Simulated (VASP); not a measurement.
## ZrS2: single point with LDA

The system is ZrS2, a slab with vacuum.

```
Zr S
1.0
    11.04000    0.00000    0.00000
    -5.52000    9.56092    0.00000
     0.00000    0.00000   13.90000
Zr S
9 18
Direct
  0.99259 0.98238 0.17450
  0.01553 0.33739 0.15978
  0.98553 0.65944 0.18299
  0.33944 0.00507 0.16373
  0.33670 0.33140 0.18199
  0.32353 0.66753 0.21651
  0.69180 0.03003 0.19831
  0.68521 0.34804 0.20079
  0.64886 0.66319 0.20305
  0.21953 0.10498 0.27404
  0.11173 0.21892 0.07158
  0.21912 0.41929 0.27548
  0.13779 0.57503 0.08498
  0.24128 0.79454 0.29980
  0.12229 0.88233 0.08177
  0.57322 0.13197 0.28913
  0.47782 0.24035 0.08164
  0.54508 0.43964 0.28942
  0.46327 0.57006 0.09247
  0.57896 0.79582 0.30528
  0.43303 0.86093 0.10226
  0.91148 0.11165 0.29292
  0.78593 0.24480 0.08405
  0.91262 0.46578 0.28882
  0.77724 0.56972 0.09028
  0.90789 0.79989 0.29309
  0.76100 0.88655 0.09201
```

```
Program                : VASP 6.6.1
Task                   : single point
Functional             : LDA
Potentials or basis    : VASP PAW LDA potentials, release 64 (Zr_sv, S)
Cutoff                 : 400 eV
k mesh                 : 1 × 1 × 1
Occupations            : fermi-dirac, width 0.05 eV
Spin                   : no spin polarisation
Dipole correction      : no
Further INCAR settings : ALGO = Normal; EDIFF = 1e-06; NBANDS = 127; NELMDL = -8
```

The largest force is 1.695 eV/Å.

Forces in eV/Å, atoms in the order of the input:
```
Zr  -0.464  0.538  0.046
Zr   0.259  0.273  0.694
Zr   0.533  0.882  0.356
Zr   0.528  0.578  1.298
Zr   0.706 -0.440 -1.284
Zr   0.759  0.542 -0.307
Zr   0.598 -1.024  0.083
Zr  -0.583 -0.186 -0.299
Zr   0.456  0.889  0.194
S    0.595  0.101 -0.271
S    0.382  0.066  0.008
S   -1.180  0.345  1.167
S   -0.455 -0.364  0.463
S   -0.817  0.461 -0.004
S   -0.716 -0.061 -0.761
S   -0.297 -0.647  0.162
S   -0.484 -0.439  0.273
S    0.398 -0.098  0.625
S   -0.574 -0.530 -0.149
S   -0.637 -0.085 -0.310
S    0.721  0.919 -0.415
S   -0.775  0.394 -1.207
S   -0.107 -0.851  0.167
S    0.205 -0.638  0.066
S    0.249 -0.230 -0.008
S    0.348 -0.834 -0.486
S    0.351  0.440 -0.101
```

Levels at points of the mesh, in eV from the Fermi level:
| k point | band 105 | band 106 | band 107 | band 108 | band 109 | band 110 | band 111 | band 112 |
| --- | --- | --- | --- | --- | --- | --- | --- | --- |
| (0.00, 0.00, 0.00) | -1.15 | -1.05 | -0.68 | -0.65 | 0.66 | 0.67 | 0.77 | 0.82 |

Run time: 2.9 min on 1 thread of Intel(R) Xeon(R) 6975P-C (Granite Rapids) (shared host), peak memory 0.65 GiB.

Caveat: the k points lie up to 0.66 Å⁻¹ apart; the atoms stand as in a frame of molecular dynamics; there is no dipole correction, which matters where the two faces differ.
